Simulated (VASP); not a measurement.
# Be3Se2S (P6_3mc) in VASP: notebook

Be3Se2S is run at these levels: PBE; tasks: single point.

Program: VASP 6.6.1. These are calculated values, not measurements. Logs are shortened: lines on timing, memory, paths and dates and some standing lists are left out, and cuts for length are marked.

### Step 1. The cell of the first run

The structure is hexagonal, space group P6_3mc (No. 186). Conventional cell: a = 3.594 Å, b = 3.594 Å, c = 17.667 Å, α = 90.00°, β = 90.00°, γ = 120.00°. Within 2.8 Å of Be (site symmetry 3m) lie 1 S at 2.12 Å and 3 Se at 2.22 Å. Within 2.9 Å of Be (site symmetry 3m) lie 4 Se at 2.22 to 2.24 Å. Be (site symmetry 3m) has 3 S at 2.17 Å and 1 Se at 2.25 Å within 2.9 Å. Within 2.9 Å of Se (site symmetry 3m) lie 4 Be at 2.22 to 2.24 Å. Within 2.9 Å of Se (site symmetry 3m) lie 4 Be at 2.22 to 2.25 Å. Within 2.8 Å of S (site symmetry 3m) lie 4 Be at 2.12 to 2.17 Å.

### Step 2. Single point, PBE

INCAR

```
PREC = Accurate
ENCUT = 600
EDIFF = 1E-6
ISMEAR = 0
SIGMA = 0.1
LREAL = F
LASPH = T
NELM = 120
ALGO = Normal
ISIF = 2
LWAVE = F
LCHARG = T
GGA = PE
LELF = T
LVHAR = T
NBANDS = 36
GGA_COMPAT = F
```

KPOINTS

```
regular mesh
0
Gamma
  6 6 1
```

POSCAR

```
Be3Se2S
1.0
    3.5944385994      0.0000000000      0.0000000000
   -1.7972192997      3.1128751394      0.0000000000
    0.0000000000      0.0000000000     17.6668551299
Be Se S
6 4 2
Direct
    0.6666666667      0.3333333333      0.6200867140
    0.3333333333      0.6666666667      0.7915745535
    0.6666666667      0.3333333333      0.9631943596
    0.3333333333      0.6666666667      0.4631943596
    0.6666666667      0.3333333333      0.2915745535
    0.3333333333      0.6666666667      0.1200867140
    0.3333333333      0.6666666667      0.6645019212
    0.6666666667      0.3333333333      0.8356403230
    0.3333333333      0.6666666667      0.3356403230
    0.6666666667      0.3333333333      0.1645019212
    0.3333333333      0.6666666667      0.0000021288
    0.6666666667      0.3333333333      0.5000021288
```

Potentials or basis: VASP PAW PBE potentials, release 64 (Be, Se, S).

On the command line:

```
$ cat potpaw_PBE.64/Be/POTCAR potpaw_PBE.64/Se/POTCAR potpaw_PBE.64/S/POTCAR > POTCAR
$ mpirun -np 1 vasp_std > vasp.out
```

OUTCAR:

```text
PREC = Accurate
   ENCUT = 600
   EDIFF = 1E-6
   ISMEAR = 0
   LREAL = F
   LASPH = T
   NELM = 120
   ISIF = 2
   GGA = PE

 ion  position               nearest neighbor table
   1  0.667  0.333  0.620-  12 2.12   7 2.22   7 2.22   7 2.22
   2  0.333  0.667  0.792-   8 2.22   8 2.22   8 2.22   7 2.24
   3  0.667  0.333  0.963-  11 2.17  11 2.17  11 2.17   8 2.25
   4  0.333  0.667  0.463-  12 2.17  12 2.17  12 2.17   9 2.25
   5  0.667  0.333  0.292-   9 2.22   9 2.22   9 2.22  10 2.24
   6  0.333  0.667  0.120-  11 2.12  10 2.22  10 2.22  10 2.22
   7  0.333  0.667  0.665-   1 2.22   1 2.22   1 2.22   2 2.24
   8  0.667  0.333  0.836-   2 2.22   2 2.22   2 2.22   3 2.25
   9  0.333  0.667  0.336-   5 2.22   5 2.22   5 2.22   4 2.25
  10  0.667  0.333  0.165-   6 2.22   6 2.22   6 2.22   5 2.24
  11  0.333  0.667  0.000-   6 2.12   3 2.17   3 2.17   3 2.17
  12  0.667  0.333  0.500-   1 2.12   4 2.17   4 2.17   4 2.17

  LATTYP: Found a hexagonal cell.
 ALAT       =     3.5944385994
 C/A-ratio  =     4.9150526964

  Lattice vectors:

 A1 = (   3.5944385994,   0.0000000000,   0.0000000000)
 A2 = (  -1.7972192997,   3.1128751394,   0.0000000000)
 A3 = (   0.0000000000,   0.0000000000,  17.6668551299)

Analysis of symmetry for initial positions (statically):
=====================================================================
 Subroutine PRICEL returns:
 Original cell was already a primitive cell.

 Routine SETGRP: Setting up the symmetry group for a
 hexagonal supercell.

 Subroutine GETGRP returns: Found 12 space group operations
 (whereof  6 operations were pure point group operations)
 out of a pool of 24 trial point group operations.

The static configuration has the point symmetry C_3v.
 The point group associated with its full space group is C_6v.

Analysis of symmetry for dynamics (positions and initial velocities):
=====================================================================
 Subroutine PRICEL returns:
 Original cell was already a primitive cell.

 Routine SETGRP: Setting up the symmetry group for a
 hexagonal supercell.

 Subroutine GETGRP returns: Found 12 space group operations
 (whereof  6 operations were pure point group operations)
 out of a pool of 24 trial point group operations.

The dynamic configuration has the point symmetry C_3v.
 The point group associated with its full space group is C_6v.

 Subroutine INISYM returns: Found 12 space group operations
 (whereof  6 operations are pure point group operations),
[... 110 lines left out ...]
   NUPDOWN=      -1.0000    fix difference up-down
   EMIN   =  10.00;   EMAX   =-10.00  energy-range for DOS
   EFERMI =   0.00;   METHOD = LEGACY
   ISMEAR =     0;   SIGMA  =   0.10  broadening in eV -4-tet -1-fermi 0-gaus
   EFERMI_NEDOS =   21; number of points for ismear=-14 and -15
   IALGO  =     38    algorithm
   IMIX   =      4    mixing-type and parameters
     AMIX     =   0.40;   BMIX     =  1.00
     AMIX_MAG =   1.60;   BMIX_MAG =  1.00
  volume/ion in A,a.u.               =      16.47       111.16
  Fermi-wavevector in a.u.,A,eV,Ry     =   1.021342  1.930057 14.192777  1.043140
  Thomas-Fermi vector in A             =   2.154961
   LORBIT       =      0    0 simple, 1 ext, 2 COOP (PROOUT), +10 PAW based schemes
   GGA     = PE    functional components
   LHFCALC =     F    Hartree Fock is set to
   AEXX    =    0.0000 exact exchange contribution
   IVDW    =     0    specifies the selected vdW correction
   LEPSILON=     F    determine dielectric tensor
   LRPA    =     F    only Hartree local field effects (RPA)
 non-spin polarized calculation
 Gauss-broadening in eV      SIGMA  =   0.10
  energy-cutoff  :      600.00
  volume of cell :      197.68
 maximum number of plane-waves:      6633
 NGX is ok and might be reduce to    30

 number of electron      48.0000005 magnetization

 Free energy of the ion-electron system (eV)
  ---------------------------------------------------
  ext. energy  EPLUGINS =         0.00000000
  ---------------------------------------------------
  free energy    TOTEN  =       -55.17286680 eV

  energy without entropy =      -55.17286680  energy(sigma->0) =      -55.17286680

 E-fermi :   4.0935     XC(G=0):  -9.4206

 val. band max:        3.6281933962   @ k =   0.0000   0.0000   0.0000
 cond. band min:       6.8960147417   @ k =   0.5000   0.0000   0.0000
 fundamental gap:      3.2678213455
 Fermi energy:         4.0935238755

 k-point     1 :       0.0000    0.0000    0.0000
  band No.  band energies     occupation
      1     -10.2418      2.00000
      2      -9.9933      2.00000
      3      -9.9455      2.00000
      4      -9.3321      2.00000
      5      -9.2748      2.00000
      6      -8.8699      2.00000
[... 262 lines left out ...]
     35      11.5281      0.00000
     36      11.5536      0.00000

------------------------ aborting loop because EDIFF is reached ----------------------------------------

  FORCE on cell =-STRESS in cart. coord.  units (eV):
  Direction    XX          YY          ZZ          XY          YZ          ZX
  --------------------------------------------------------------------------------------
  -------------------------------------------------------------------------------------
  Total       -0.5215134     -0.5215134      0.3687531      0.0000000     -0.0000000      0.0000000
  in kB       -4.2269200     -4.2269200      2.9887817      0.0000000     -0.0000000      0.0000000
  external PRESSURE =      -1.8216861 kB  Pullay stress =       0.0000000 kB

 VOLUME and BASIS-vectors are now :
 -----------------------------------------------------------------------------
  energy-cutoff  :      600.00
  volume of cell :      197.68
      direct lattice vectors                 reciprocal lattice vectors
     3.594438599  0.000000000  0.000000000     0.278207562  0.160623211  0.000000000
    -1.797219300  3.112875139  0.000000000     0.000000000  0.321246422  0.000000000
     0.000000000  0.000000000 17.666855130     0.000000000  0.000000000  0.056603170

 POSITION                                       TOTAL-FORCE (eV/Angst)
 -----------------------------------------------------------------------------------
      1.79722      1.03763     10.95498         0.000000      0.000000     -0.078666
     -0.00000      2.07525     13.98463         0.000000      0.000000      0.005432
      1.79722      1.03763     17.01662         0.000000      0.000000      0.010339
     -0.00000      2.07525      8.18319        -0.000000      0.000000      0.010339
      1.79722      1.03763      5.15121        -0.000000     -0.000000      0.005432
     -0.00000      2.07525      2.12155        -0.000000     -0.000000     -0.078666
     -0.00000      2.07525     11.73966         0.000000      0.000000      0.043889
      1.79722      1.03763     14.76314         0.000000      0.000000     -0.024525
     -0.00000      2.07525      5.92971        -0.000000      0.000000     -0.024525
      1.79722      1.03763      2.90623        -0.000000     -0.000000      0.043889
     -0.00000      2.07525      0.00004        -0.000000      0.000000      0.043531
      1.79722      1.03763      8.83347         0.000000     -0.000000      0.043531
 -----------------------------------------------------------------------------------
    total drift:                               -0.000000      0.000000      0.000159

  FREE ENERGIE OF THE ION-ELECTRON SYSTEM (eV)
  ---------------------------------------------------
  free  energy   TOTEN  =       -55.1728667969 eV

  energy  without entropy=      -55.1728667969  energy(sigma->0) =      -55.17286680
```

OSZICAR:

```text
N       E                     dE             d eps       ncg     rms          rms(c)
DAV:   1     0.220318092075E+03    0.22032E+03   -0.21136E+04   504   0.127E+03
DAV:   2    -0.347470920014E+02   -0.25507E+03   -0.23937E+03   676   0.209E+02
DAV:   3    -0.555337873468E+02   -0.20787E+02   -0.20619E+02   660   0.656E+01
DAV:   4    -0.559553929172E+02   -0.42161E+00   -0.42040E+00   680   0.109E+01
DAV:   5    -0.559636313910E+02   -0.82385E-02   -0.82319E-02   652   0.152E+00    0.998E+00
DAV:   6    -0.553579479808E+02    0.60568E+00   -0.48875E-01   640   0.263E+00    0.640E+00
DAV:   7    -0.551763959204E+02    0.18155E+00   -0.75121E-01   576   0.337E+00    0.110E+00
DAV:   8    -0.551727162131E+02    0.36797E-02   -0.34849E-02   672   0.879E-01    0.565E-01
DAV:   9    -0.551726098278E+02    0.10639E-03   -0.14554E-02   612   0.444E-01    0.163E-01
DAV:  10    -0.551725823651E+02    0.27463E-04   -0.50490E-04   664   0.111E-01    0.125E-01
DAV:  11    -0.551726711663E+02   -0.88801E-04   -0.20283E-04   628   0.538E-02    0.507E-02
DAV:  12    -0.551728510220E+02   -0.17986E-03   -0.16235E-04   576   0.551E-02    0.278E-02
DAV:  13    -0.551728649513E+02   -0.13929E-04   -0.95377E-06   636   0.143E-02    0.197E-02
DAV:  14    -0.551728666161E+02   -0.16648E-05   -0.14196E-05   700   0.182E-02    0.158E-02
DAV:  15    -0.551728667969E+02   -0.18083E-06   -0.31447E-06   528   0.773E-03
   1 F= -.55172867E+02 E0= -.55172867E+02  d E =-.123670E-11
```

stdout:

```text
POSCAR found type information on POSCAR BeSeS
 POSCAR found :  3 types and      12 ions
 scaLAPACK will be used
 LDA part: xc-table for (Slater+PW92), standard interpolation
 POSCAR, INCAR and KPOINTS ok, starting setup
 FFT: planning ... GRIDC
 FFT: planning ... GRID_SOFT
 FFT: planning ... GRID
 WAVECAR not read
 entering main loop
```

It took 85 s on 1 thread of Intel Xeon 8481C, shared host; peak memory 0.37 GiB.

Results:

- Free energy: -55.1729 eV
- Pressure: -0.2 GPa
- Largest force: 0.079 eV/Å
- Band gap on the k mesh: 3.27 eV (least direct gap 3.90 eV)

Forces in eV/Å, atoms in the order of the input:
```
Be   0.000  0.000 -0.079
Be   0.000  0.000  0.005
Be   0.000  0.000  0.010
Be   0.000  0.000  0.010
Be   0.000  0.000  0.005
Be   0.000  0.000 -0.079
Se   0.000  0.000  0.044
Se   0.000  0.000 -0.025
Se   0.000  0.000 -0.025
Se   0.000  0.000  0.044
S    0.000  0.000  0.044
S    0.000  0.000  0.044
```

Levels at points of the mesh, in eV from the valence-band top:
```tsv
k point	band 20	band 21	band 22	band 23	band 24	band 25	band 26	band 27	band 28	band 29
(0.00, 0.00, 0.00)	-0.32	-0.16	-0.16	0.00	0.00	3.90	3.94	4.49	4.58	4.70
(0.50, 0.00, 0.00)	-2.03	-1.86	-1.71	-1.52	-1.19	3.27	3.42	3.50	3.53	3.74
```

A k mesh can miss the band edges.

### Step 3. Single point, PBE

INCAR

```
  PREC = Accurate
  ENCUT = 600
  EDIFF = 1E-6
  ISMEAR = 0
  SIGMA = 0.15
  LREAL = F
  LASPH = T
  NELM = 120
  ALGO = Normal
  ISIF = 2
  LWAVE = F
  LCHARG = T
  GGA = PE
  LELF = T
  LVHAR = T
  NBANDS = 36
  GGA_COMPAT = F
```

KPOINTS

```
Automatic mesh
0
Gamma
  4 4 1
```

POSCAR is that of step 2.

Potentials or basis: VASP PAW PBE potentials, release 64 (Be, Se, S).

On the command line:

```
$ cat potpaw_PBE.64/Be/POTCAR potpaw_PBE.64/Se/POTCAR potpaw_PBE.64/S/POTCAR > POTCAR
$ mpirun -np 1 vasp_std > vasp.out
```

It took 94 s on 1 thread of Intel Xeon (Emerald Rapids), shared host; peak memory 0.36 GiB.

The run converged. Its results:

```yaml
Free_energy: -54.9981 eV
Pressure: 0.1 GPa
Largest_force: 0.055 eV/Å
Band_gap_on_the_k_mesh: 3.26 eV (least direct gap 3.89 eV)
```

Forces in eV/Å, atoms in the order of the input:
```
Be   0.000  0.000 -0.055
Be   0.000  0.000  0.027
Be   0.000  0.000  0.020
Be   0.000  0.000  0.020
Be   0.000  0.000  0.027
Be   0.000  0.000 -0.055
Se   0.000  0.000  0.020
Se   0.000  0.000 -0.045
Se   0.000  0.000 -0.045
Se   0.000  0.000  0.020
S    0.000  0.000  0.033
S    0.000  0.000  0.033
```

Levels at points of the mesh, in eV from the valence-band top:
| k point | band 22 | band 23 | band 24 | band 25 | band 26 | band 27 |
| --- | --- | --- | --- | --- | --- | --- |
| (0.00, 0.00, 0.00) | -0.17 | 0.00 | 0.00 | 3.89 | 3.93 | 4.48 |
| (0.50, 0.00, 0.00) | -1.71 | -1.52 | -1.19 | 3.26 | 3.42 | 3.50 |

Caveat: the k points lie up to 0.50 Å⁻¹ apart.
